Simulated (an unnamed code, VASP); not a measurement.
## MoSeS: VASP beside the unnamed code

The input INCAR:

```
SYSTEM = MoSeS
PREC = Accurate
ENCUT = 400
EDIFF = 1E-6
ISMEAR = 0
SIGMA = 0.04
LREAL = .False.
LASPH = .True.
NELM = 120
ALGO = Normal
ISIF = 2
LWAVE = .False.
LCHARG = .True.
LDIPOL = .True.
IDIPOL = 3
DIPOL = 0.5 0.5 0.619
GGA = PS
IVDW = 13
LELF = .True.
LVHAR = .True.
LVACPOTAV = .True.
NBANDS = 20
GGA_COMPAT = .False.
NELMDL = -8
```

The input KPOINTS:

```
Automatic mesh
0
Gamma
  12 12 1
  0 0 0
```

POSCAR

```
MoSeS
1.0
    3.1854237781      0.0000000000      0.0000000000
   -1.5927118891      2.7586579137      0.0000000000
    0.0000000000      0.0000000000     25.1626816510
S Mo Se
1 1 1
Direct
    0.6666666667      0.3333333333      0.5535812922
    0.3333333333      0.6666666667      0.6181821521
    0.6666666667      0.3333333333      0.6858528719
```

Input for the unnamed code:

```yaml
crystal:
  lattice:
    - [3.1854237781, 0.0, 0.0]
    - [-1.5927118891, 2.7586579137, 0.0]
    - [0.0, 0.0, 25.162681651]
  atoms:
    - { symbol: S, position: [0.6666666667, 0.3333333333, 0.5535812922] }
    - { symbol: Mo, position: [0.3333333333, 0.6666666667, 0.6181821521] }
    - { symbol: Se, position: [0.6666666667, 0.3333333333, 0.6858528719] }
basis:
  ecutwfc: 420
kpoints:
  mp_grid: { grid: [12, 12, 1] }
hamiltonian:
  xc: pbesol
  dispersion: d4
  pseudopotentials: { kind: paw, paw: { folder: soft_1 } }
scf:
  occupations: { method: gaussian, width: 0.04 }
  n_extra_bands: 7
  max_iter: 160
output:
  forces: true
  eigenvalues: true
  write_density: true
  write_potential: true
  elf: true
  volumetric_format: npy
efield:
  axis: 3
  dipole_correction: true
```

Alike in both runs: task single point; functional PBEsol; dispersion D4; k mesh 12 × 12 × 1; occupations gaussian, width 0.04 eV; no spin polarisation.

```csv
,VASP,unnamed code
version,VASP 6.6.1,unnamed code
potentials or method,"VASP PAW PBE potentials, release 64 (S, Mo_sv, Se), cutoff 400 eV","scalar-relativistic, plane waves, PAW"
valence electrons in the cell,26,36
```

|  | VASP | unnamed code | unnamed code less VASP |
| --- | --- | --- | --- |
| gap on the k mesh at the Fermi level (eV) | 1.57 | 1.57 | -0.003 |
| least direct gap on the mesh (eV) | 1.83 | 1.83 | -0.002 |
| rms of the force components (eV/Å) | 0.678 | 0.671 | -0.0070 |

VASP's potentials were made for PBE, not for PBEsol, and the unnamed code warns of the same on its side. Atom by atom the forces differ by 0.022 eV/Å (rms over components). VASP's potentials hold 26 valence electrons a cell and the unnamed code's 36, so a difference there can come from the potentials and not from the codes.

Time and hardware:

|  | VASP | unnamed code |
| --- | --- | --- |
| wall time | not given | 4.6 s |
| run on | 1 core | 4 threads |
| processor | Intel Xeon 8259CL | Arm Neoverse V1 |
| launch command | `mpirun -np 1 vasp_std > vasp.out` | `dft run input.yaml --threads 4 --pin off --max-ram 12288MiB --backend cpu --events-out ev --progress --plain --runs-dir out` |

Each run was timed once on a shared host, so it is rough. A time includes anything else that the run computed. The unnamed code was a development build. These times show the scale of the cost.
